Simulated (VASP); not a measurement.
**K15RbCl16 (a cell with a defect): electric field gradients with PBE**

System: K15RbCl16 (a cell with a defect).

```xyz
32
Lattice="0.0000 7.6784 7.6784 7.6784 0.0000 7.6784 7.6784 7.6784 0.0000" Properties=species:S:1:pos:R:3 pbc="T T T"
Rb    0.0000    0.0000    0.0000
K     0.0000    3.8392    3.8392
K     3.8392    0.0000    3.8392
K     3.8392    3.8392    0.0000
K     3.8392    3.8392    3.8392
K     3.8392    3.8392    7.6784
K     3.8392    7.6784    3.8392
K     3.8392    7.6784    7.6784
K     7.6784    3.8392    3.8392
K     7.6784    3.8392    7.6784
K     7.6784    7.6784    3.8392
K     7.6784    7.6784    7.6784
K     7.6784    7.6784   11.5176
K     7.6784   11.5176    7.6784
K    11.5176    7.6784    7.6784
K    11.5176   11.5176   11.5176
Cl    1.9196    1.9196    1.9196
Cl    1.9196    5.7588    5.7588
Cl    5.7588    1.9196    5.7588
Cl    5.7588    5.7588    1.9196
Cl    5.7588    5.7588    5.7588
Cl    5.7588    5.7588    9.5980
Cl    5.7588    9.5980    5.7588
Cl    5.7588    9.5980    9.5980
Cl    9.5980    5.7588    5.7588
Cl    9.5980    5.7588    9.5980
Cl    9.5980    9.5980    5.7588
Cl    9.5980    9.5980    9.5980
Cl    9.5980    9.5980   13.4372
Cl    9.5980   13.4372    9.5980
Cl   13.4372    9.5980    9.5980
Cl   13.4372   13.4372   13.4372
```

```yaml
Program: VASP 6.6.1
Task: electric field gradients
Functional: PBE
Potentials_or_basis: VASP PAW PBE potentials, release 64 (Rb_sv, K_sv, Cl)
Cutoff: 520 eV
k_mesh: 2 × 2 × 2
Occupations: fermi-dirac, width 0.01 eV
Spin: no spin polarisation
Dipole_correction: no
Further_INCAR_settings: LREAL = Auto; ALGO = Normal; EDIFF = 1e-08; NBANDS = 150
```

```yaml
Pressure: 0.1 GPa
Largest_force: 0.103 eV/Å
Band_gap_on_the_k_mesh: 4.82 eV
Largest_electric_field_gradient_by_atom: Rb -0.0; K -0.1, -0.0, +0.3 (each value once); Cl -4.1, -0.1 (each value once) V/Å²
```

Forces in eV/Å, atoms in the order of the input:
```
Rb   0.000  0.000  0.000
K    0.000  0.000  0.000
K    0.000  0.000  0.000
K    0.000  0.000  0.000
K    0.000  0.000  0.000
K    0.000  0.000  0.000
K    0.000  0.000  0.000
K    0.013  0.000  0.000
K    0.000  0.000  0.000
K    0.000  0.013  0.000
K    0.000  0.000  0.013
K    0.000  0.000  0.000
K    0.000  0.000 -0.013
K    0.000 -0.013  0.000
K   -0.013  0.000  0.000
K    0.000  0.000  0.000
Cl   0.060  0.060  0.060
Cl   0.060 -0.060 -0.060
Cl  -0.060  0.060 -0.060
Cl  -0.060 -0.060  0.060
Cl   0.001  0.001  0.001
Cl   0.001  0.001 -0.001
Cl   0.001 -0.001  0.001
Cl   0.001 -0.001 -0.001
Cl  -0.001  0.001  0.001
Cl  -0.001  0.001 -0.001
Cl  -0.001 -0.001  0.001
Cl  -0.001 -0.001 -0.001
Cl   0.060  0.060 -0.060
Cl   0.060 -0.060  0.060
Cl  -0.060  0.060  0.060
Cl  -0.060 -0.060 -0.060
```

Levels at points of the mesh, in eV from the valence-band top:
```csv
k point,band 126,band 127,band 128,band 129,band 130,band 131
"(0.00, 0.00, 0.00)",0.00,0.00,0.00,4.82,6.16,6.16
"(0.50, 0.00, 0.00)",-0.27,-0.27,-0.27,5.79,5.82,6.81
"(0.50, 0.50, 0.00)",-0.11,-0.11,-0.11,6.04,6.04,6.66
```

Electric field gradients, principal values (V/Å²):
```tsv
atom	least	middle	greatest (by size)
1 Rb	0.000	0.000	0.000
2 K	0.014	0.070	-0.084
3 K	0.014	0.070	-0.084
4 K	0.014	0.070	-0.084
5 K	0.000	0.000	0.000
6 K	0.014	0.070	-0.084
7 K	0.014	0.070	-0.084
8 K	-0.142	-0.142	0.284
9 K	0.014	0.070	-0.084
10 K	-0.142	-0.142	0.284
11 K	-0.142	-0.142	0.284
12 K	0.000	0.000	0.000
13 K	-0.142	-0.142	0.284
14 K	-0.142	-0.142	0.284
15 K	-0.142	-0.142	0.284
16 K	0.000	0.000	0.000
17 Cl	2.038	2.038	-4.077
18 Cl	2.036	2.038	-4.075
19 Cl	2.036	2.038	-4.075
20 Cl	2.036	2.038	-4.075
21 Cl	0.054	0.054	-0.107
22 Cl	0.052	0.054	-0.105
23 Cl	0.052	0.054	-0.105
24 Cl	0.052	0.054	-0.105
25 Cl	0.052	0.054	-0.105
26 Cl	0.052	0.054	-0.105
27 Cl	0.052	0.054	-0.105
28 Cl	0.054	0.054	-0.107
29 Cl	2.036	2.038	-4.075
30 Cl	2.036	2.038	-4.075
31 Cl	2.036	2.038	-4.075
32 Cl	2.038	2.038	-4.077
```

It took 19 min on 1 thread of Intel(R) Xeon(R) 6975P-C (Granite Rapids), on a shared host, peak memory 1.2 GiB.

Caveat: without QUAD_EFG the Cq values of the log hold for a quadrupole moment of 1 mb, not for the nuclei.
